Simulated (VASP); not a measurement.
MoS2, 3 atoms in the cell. The cell holds a slab with vacuum, 3 atoms: a = 3.184 Å, b = 3.184 Å, c = 17.335 Å, α = 90.00°, β = 90.00°, γ = 120.00°. 

```yaml
Program: VASP 6.6.1
Task: single point
Functional: r2SCAN
Potentials_or_basis: VASP PAW PBE potentials, release 64 (Mo_sv, S)
Cutoff: 550 eV
k_mesh: 3 × 3 × 1
Occupations: fermi-dirac, width 0.01 eV
Spin: no spin polarisation
Dipole_correction: no
Further_INCAR_settings: ALGO = Normal; EDIFF = 1e-06; NBANDS = 20
```

Potentials or basis: VASP PAW PBE potentials, release 64 (Mo_sv, S).

Run with:

```console
$ cat potpaw_PBE.64/Mo_sv/POTCAR potpaw_PBE.64/S/POTCAR > POTCAR
$ cp INCAR.step1 INCAR
$ mpirun -np 1 vasp_std > vasp.out
$ cp INCAR.step2 INCAR
$ mpirun -np 1 vasp_std > vasp.out
```

Hardware: 1 thread of Intel(R) Xeon(R) Processor (Emerald Rapids), with other jobs on the host.

Q: How long does it take, and how much memory?

A: It took 100 s on 1 thread of Intel(R) Xeon(R) Processor (Emerald Rapids), on a shared host, peak memory 0.29 GiB. Counts: k points 5.
